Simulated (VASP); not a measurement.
# LiCuCl3 (P6_3/mmc) in VASP: settings compared

Aim: see how the results for LiCuCl3 move with the level of theory and the settings. Levels: r2SCAN, PBE. Tasks: single point, relaxation of cell and atoms.

Program: VASP 6.6.1. These are calculated values, not measurements. Logs are shortened: lines on timing, memory, paths and dates and some standing lists are left out, and cuts for length are marked.

## (1) The cell of the first run

It takes space group P6_3/mmc (No. 194, hexagonal). The conventional cell has a = 6.626 Å, b = 6.626 Å, c = 5.898 Å, α = 90.00°, β = 90.00°, γ = 120.00°. Within 4.4 Å of Li (site symmetry -6m2) lie 12 Cl at 3.31 to 3.51 Å and 6 Cu at 4.10 Å. Cu (site symmetry -3m) has 6 Cl at 2.43 Å and 2 Cu at 2.95 Å within 3.2 Å. Cl (site symmetry mm2) has 2 Cu at 2.43 Å and 8 Cl at 3.29 to 3.52 Å and 4 Li at 3.31 to 3.51 Å within 3.6 Å.

## (2) Single point, r2SCAN, collinear spin

Input file POSCAR:

```
LiCuCl3
1.0
    6.6259976206      0.0000000000      0.0000000000
   -3.3129988103      5.7382822649      0.0000000000
    0.0000000000      0.0000000000      5.8975236698
Li Cu Cl
2 2 6
Direct
    0.3333333333      0.6666666667      0.7500000000
    0.6666666667      0.3333333333      0.2500000000
    0.0000000000      0.0000000000      0.0000000000
    0.0000000000      0.0000000000      0.5000000000
    0.8322001648      0.6644003297      0.7500000000
    0.3355996703      0.1677998352      0.7500000000
    0.8322001648      0.1677998352      0.7500000000
    0.1677998352      0.3355996703      0.2500000000
    0.6644003297      0.8322001648      0.2500000000
    0.1677998352      0.8322001648      0.2500000000
```

Input file INCAR.step1:

```
SYSTEM = LiCuCl3
PREC = Accurate
ENCUT = 520
ISMEAR = 0
SIGMA = 0.1
LREAL = .False.
LASPH = .True.
NELM = 150
ISPIN = 2
MAGMOM = 0 0 1 1 0 0 0 0 0 0
LMAXMIX = 4
NBANDS = 50
GGA = PE
ALGO = Normal
EDIFF = 1E-4
LWAVE = .True.
LCHARG = .False.
KPAR = 4
```

Input file INCAR.step2:

```
SYSTEM = LiCuCl3
PREC = Accurate
ENCUT = 520
EDIFF = 1E-6
ISMEAR = 0
SIGMA = 0.1
LREAL = .False.
LASPH = .True.
NELM = 150
ALGO = Normal
ISIF = 2
LWAVE = .False.
LCHARG = .False.
ISPIN = 2
MAGMOM = 0 0 1 1 0 0 0 0 0 0
LORBIT = 11
LMAXMIX = 4
METAGGA = R2SCAN
LMIXTAU = .True.
NBANDS = 50
ISTART = 1
KPAR = 4
```

Input file KPOINTS:

```
regular mesh
0
Gamma
  6 6 8
  0 0 0
```

Potentials or basis: VASP PAW PBE potentials, release 64 (Li_sv, Cu, Cl).

The run is started by

```
cat potpaw_PBE.64/Li_sv/POTCAR potpaw_PBE.64/Cu/POTCAR potpaw_PBE.64/Cl/POTCAR > POTCAR
cp INCAR.step1 INCAR
mpirun -np 4 vasp_std > vasp.out
cp INCAR.step2 INCAR
mpirun -np 4 vasp_std > vasp.out
```

OUTCAR:

```text
SYSTEM = LiCuCl3
   PREC = Accurate
   ENCUT = 520
   EDIFF = 1E-6
   ISMEAR = 0
   LREAL = .False.
   LASPH = .True.
   NELM = 150
   ISIF = 2
   ISPIN = 2
   LORBIT = 11
   METAGGA = R2SCAN
   ISTART = 1

 ion  position               nearest neighbor table
   1  0.333  0.667  0.750-
   2  0.667  0.333  0.250-
   3  0.000  0.000  0.000-   6 2.43   9 2.43   8 2.43   5 2.43   7 2.43  10 2.43
   4  0.000  0.000  0.500-   6 2.43   9 2.43   8 2.43   5 2.43   7 2.43  10 2.43
   5  0.832  0.664  0.750-   3 2.43   4 2.43
   6  0.336  0.168  0.750-   3 2.43   4 2.43
   7  0.832  0.168  0.750-   3 2.43   4 2.43
   8  0.168  0.336  0.250-   3 2.43   4 2.43
   9  0.664  0.832  0.250-   3 2.43   4 2.43
  10  0.168  0.832  0.250-   3 2.43   4 2.43

  LATTYP: Found a hexagonal cell.
 ALAT       =     6.6259976206
 C/A-ratio  =     0.8900582233

  Lattice vectors:

 A1 = (   6.6259976206,   0.0000000000,   0.0000000000)
 A2 = (  -3.3129988103,   5.7382822649,   0.0000000000)
 A3 = (   0.0000000000,   0.0000000000,   5.8975236698)

Analysis of symmetry for initial positions (statically):
=====================================================================
 Subroutine PRICEL returns:
 Original cell was already a primitive cell.

 Routine SETGRP: Setting up the symmetry group for a
 hexagonal supercell.

 Subroutine GETGRP returns: Found 24 space group operations
 (whereof 12 operations were pure point group operations)
 out of a pool of 24 trial point group operations.

The static configuration has the point symmetry D_3d.
 The point group associated with its full space group is D_6h.

Analysis of symmetry for dynamics (positions and initial velocities):
=====================================================================
 Subroutine PRICEL returns:
 Original cell was already a primitive cell.

 Routine SETGRP: Setting up the symmetry group for a
 hexagonal supercell.

 Subroutine GETGRP returns: Found 24 space group operations
 (whereof 12 operations were pure point group operations)
 out of a pool of 24 trial point group operations.

The dynamic configuration has the point symmetry D_3d.
 The point group associated with its full space group is D_6h.

Analysis of structural, dynamic, and magnetic symmetry:
=====================================================================
 Subroutine PRICEL returns:
 Original cell was already a primitive cell.

 Routine SETGRP: Setting up the symmetry group for a
 hexagonal supercell.

 Subroutine GETGRP returns: Found 24 space group operations
 (whereof 12 operations were pure point group operations)
 out of a pool of 24 trial point group operations.

The overall configuration has the point symmetry D_3d.
 The point group associated with its full space group is D_6h.

 Subroutine INISYM returns: Found 24 space group operations
 (whereof 12 operations are pure point group operations),
 and found     1 'primitive' translations

----------------------------------------------------------------------------------------

                                     Primitive cell

  volume of cell :     224.2347

  direct lattice vectors                    reciprocal lattice vectors
     6.625997621  0.000000000  0.000000000     0.150920670  0.087134089  0.000000000
    -3.312998810  5.738282265  0.000000000     0.000000000  0.174268179  0.000000000
     0.000000000  0.000000000  5.897523670     0.000000000  0.000000000  0.169562694

  length of vectors
     6.625997621  6.625997621  5.897523670     0.174268179  0.174268179  0.169562694

  position of ions in fractional coordinates (direct lattice)
     0.333333333  0.666666667  0.750000000
     0.666666667  0.333333333  0.250000000
     0.000000000  0.000000000  0.000000000
     0.000000000  0.000000000  0.500000000
     0.832200165  0.664400330  0.750000000
     0.335599670  0.167799835  0.750000000
     0.832200165  0.167799835  0.750000000
     0.167799835  0.335599670  0.250000000
     0.664400330  0.832200165  0.250000000
     0.167799835  0.832200165  0.250000000

  ion indices of the primitive-cell ions
   primitive index   ion index
                 1           1
                 2           2
                 3           3
[... 71 lines left out ...]
   ISTART =      1    job   : 0-new  1-cont  2-samecut
   ICHARG =      0    charge: 1-file 2-atom 10-const
   ISPIN  =      2    spin polarized calculation?
   LNONCOLLINEAR =      F non collinear calculations
   LSORBIT =      F    spin-orbit coupling
   LASPH  =      T    aspherical Exc in radial PAW
   ENCUT  =  520.0 eV  38.22 Ry    6.18 a.u.  12.32 12.32 10.97*2*pi/ulx,y,z
   NELM   =    150;   NELMIN=  2; NELMDL=  0     # of ELM steps
   EDIFF  = 0.1E-05   stopping-criterion for ELM
   LREAL  =      F    real-space projection
   EDIFFG = 0.1E-04   stopping-criterion for IOM
   NSW    =      0    number of steps for IOM
   IBRION =     -1    ionic relax: 0-MD 1-quasi-New 2-CG
   NFREE  =      0    steps in history (QN), initial steepest desc. (CG)
   ISIF   =      2    stress and relaxation
   ISYM   =      2    0-nonsym 1-usesym 2-fastsym
   POTIM  = 0.5000    time-step for ionic-motion
   TEBEG  =    0.0;   TEEND  =   0.0 temperature during run
   PSTRESS=    0.0 pullay stress
   NELECT =      70.0000    total number of electrons
   NUPDOWN=      -1.0000    fix difference up-down
   EMIN   =  10.00;   EMAX   =-10.00  energy-range for DOS
   EFERMI =   0.00;   METHOD = LEGACY
   ISMEAR =     0;   SIGMA  =   0.10  broadening in eV -4-tet -1-fermi 0-gaus
   EFERMI_NEDOS =   21; number of points for ismear=-14 and -15
   IALGO  =     38    algorithm
   IMIX   =      4    mixing-type and parameters
     AMIX     =   0.40;   BMIX     =  1.00
     AMIX_MAG =   1.60;   BMIX_MAG =  1.00
  volume/ion in A,a.u.               =      22.42       151.32
  Fermi-wavevector in a.u.,A,eV,Ry     =   1.110555  2.098644 16.780492  1.233331
  Thomas-Fermi vector in A             =   2.247107
   LORBIT       =     11    0 simple, 1 ext, 2 COOP (PROOUT), +10 PAW based schemes
   METAGGA = R2SCAN    functional components
   LHFCALC =     F    Hartree Fock is set to
   AEXX    =    0.0000 exact exchange contribution
   IVDW    =     0    specifies the selected vdW correction
   LEPSILON=     F    determine dielectric tensor
   LRPA    =     F    only Hartree local field effects (RPA)
 spin polarized calculation
 Gauss-broadening in eV      SIGMA  =   0.10
  energy-cutoff  :      520.00
  volume of cell :      224.23
 maximum number of plane-waves:      6081
 NGX is ok and might be reduce to    50

 number of electron      70.0000018 magnetization       1.9999958

 Free energy of the ion-electron system (eV)
  ---------------------------------------------------
  ext. energy  EPLUGINS =         0.00000000
  ---------------------------------------------------
  free energy    TOTEN  =       -72.43361597 eV

  energy without entropy =      -72.40851699  energy(sigma->0) =      -72.42106648

 E-fermi :   1.3695     XC(G=0):  -8.6931

 val. band max:        1.3589343579   @ k =   0.5000   0.0000   0.2500
 cond. band min:       1.3807883541   @ k =   0.3333   0.1667   0.2500
 fundamental gap:      0.0218539962
 Fermi energy:         1.3695161051

 spin component 1

 k-point     1 :       0.0000    0.0000    0.0000
  band No.  band energies     occupation
      1     -47.3221      1.00000
      2     -47.3220      1.00000
      3     -14.6472      1.00000
      4     -13.9773      1.00000
      5     -13.7323      1.00000
      6     -13.7323      1.00000
[... 1189 lines left out ...]
     46       9.1520      0.00000
     47       9.9224      0.00000

 [... further k-points ...]

 spin component 2

 k-point     1 :       0.0000    0.0000    0.0000
  band No.  band energies     occupation
      1     -47.3202      1.00000
      2     -47.3202      1.00000
      3     -14.4434      1.00000
      4     -13.7469      1.00000
      5     -13.5071      1.00000
      6     -13.5071      1.00000
[... 1189 lines left out ...]
     46       9.1861      0.00000
     47       9.9713      0.00000

 [... further k-points ...]

 [bands above 47 left out]

------------------------ aborting loop because EDIFF is reached ----------------------------------------

  FORCE on cell =-STRESS in cart. coord.  units (eV):
  Direction    XX          YY          ZZ          XY          YZ          ZX
  --------------------------------------------------------------------------------------
  -------------------------------------------------------------------------------------
  Total       -1.2751271     -1.2751271     -2.0036623      0.0000000     -0.0000000      0.0000000
  in kB       -9.1108982     -9.1108982    -14.3163477      0.0000000     -0.0000000      0.0000000
  external PRESSURE =     -10.8460480 kB  Pullay stress =       0.0000000 kB

 VOLUME and BASIS-vectors are now :
 -----------------------------------------------------------------------------
  energy-cutoff  :      520.00
  volume of cell :      224.23
      direct lattice vectors                 reciprocal lattice vectors
     6.625997621  0.000000000  0.000000000     0.150920670  0.087134089  0.000000000
    -3.312998810  5.738282265  0.000000000     0.000000000  0.174268179  0.000000000
     0.000000000  0.000000000  5.897523670     0.000000000  0.000000000  0.169562694

 POSITION                                       TOTAL-FORCE (eV/Angst)
 -----------------------------------------------------------------------------------
     -0.00000      3.82552      4.42314        -0.000000      0.000000      0.000000
      3.31300      1.91276      1.47438        -0.000000      0.000000      0.000000
      0.00000      0.00000      0.00000         0.000000      0.000000      0.000000
      0.00000      0.00000      2.94876         0.000000      0.000000      0.000000
      3.31300      3.81252      4.42314         0.000000      0.160653      0.000000
      1.66776      0.96288      4.42314        -0.139130     -0.080326     -0.000000
      4.95824      0.96288      4.42314         0.139130     -0.080326      0.000000
      0.00000      1.92577      1.47438        -0.000000     -0.160653     -0.000000
      1.64524      4.77540      1.47438         0.139130      0.080326      0.000000
     -1.64524      4.77540      1.47438        -0.139130      0.080326      0.000000
 -----------------------------------------------------------------------------------
    total drift:                               -0.000000      0.000000      0.000000

  FREE ENERGIE OF THE ION-ELECTRON SYSTEM (eV)
  ---------------------------------------------------
  free  energy   TOTEN  =       -72.4336159658 eV

  energy  without entropy=      -72.4085169936  energy(sigma->0) =      -72.42106648

 total charge

# of ion       s       p       d       tot
------------------------------------------
    1        1.987   0.001   0.000   1.988
    2        1.987   0.001   0.000   1.988
    3        0.297   0.307   9.134   9.737
    4        0.297   0.307   9.134   9.737
    5        1.611   3.537   0.000   5.148
    6        1.611   3.537   0.000   5.148
    7        1.611   3.537   0.000   5.148
    8        1.611   3.537   0.000   5.148
    9        1.611   3.537   0.000   5.148
   10        1.611   3.537   0.000   5.148
--------------------------------------------------
tot         14.234  21.839  18.267  54.340

 magnetization (x)

# of ion       s       p       d       tot
------------------------------------------
    1       -0.000  -0.000   0.000  -0.000
    2       -0.000  -0.000   0.000  -0.000
    3       -0.007  -0.006   0.553   0.540
    4       -0.007  -0.006   0.553   0.540
    5        0.005   0.129   0.000   0.134
    6        0.005   0.129   0.000   0.134
    7        0.005   0.129   0.000   0.134
    8        0.005   0.129   0.000   0.134
    9        0.005   0.129   0.000   0.134
   10        0.005   0.129   0.000   0.134
--------------------------------------------------
tot          0.016   0.762   1.106   1.884
```

Run time: 20 min. Hardware: 4 MPI ranks of Intel Xeon 6975P-C (Granite Rapids), shared host; peak memory 0.86 GiB.

What came out:

```yaml
Free_energy: -72.4336 eV
Largest_force: 0.161 eV/Å
Band_gap_on_the_k_mesh: zero (filled and empty bands overlap)
Net_moment: 2.00 μB per cell
Site_moments: Li -0.00; Cu +0.54; Cl +0.13 μB
Valence_electrons_inside_the_program's_atomic_spheres: Li 1.99; Cu 9.74; Cl 5.15
```

Forces in eV/Å, atoms in the order of the input:
```
Li   0.000  0.000  0.000
Li   0.000  0.000  0.000
Cu   0.000  0.000  0.000
Cu   0.000  0.000  0.000
Cl   0.000  0.161  0.000
Cl  -0.139 -0.080  0.000
Cl   0.139 -0.080  0.000
Cl   0.000 -0.161  0.000
Cl   0.139  0.080  0.000
Cl  -0.139  0.080  0.000
```

Levels at points of the mesh, in eV from the Fermi level:
Spin up:
```
           k point  band 34  band 35  band 36  band 37  band 38  band 39
(0.00, 0.00, 0.00)    -0.92    -0.34    -0.34     3.62     4.28     4.65
(0.50, 0.00, 0.00)    -1.15    -0.85    -0.40     5.28     5.30     5.47
(0.00, 0.00, 0.50)    -0.71    -0.71    -0.71     4.07     4.07     5.60
(0.50, 0.00, 0.50)    -1.28    -0.70    -0.70     5.34     5.34     5.95
```
Spin down:
```
           k point  band 31  band 32  band 33  band 34  band 35  band 36  band 37  band 38
(0.00, 0.00, 0.00)    -1.39    -1.09    -0.15    -0.15     0.61     0.61     3.68     4.33
(0.50, 0.00, 0.00)    -1.45    -1.29    -0.35    -0.10    -0.09     0.57     5.34     5.37
(0.00, 0.00, 0.50)    -1.43    -1.43     0.21     0.21     0.21     0.21     4.11     4.11
(0.50, 0.00, 0.50)    -1.34    -1.34    -0.30    -0.30     0.21     0.21     5.39     5.39
```

Caveat: the cutoff is under 1.25 times the usual one of these potentials, so pressure, stress and relaxed cells hold a basis-set (Pulay) error; semilocal functionals underestimate gaps, and a narrow one can read as zero; the PAW data sets were made with another functional, which shifts forces and pressure a little.

(Part 1 of 2 ends here.)

The gap in the log of VASP goes by the Fermi energy; the results here count the filled bands.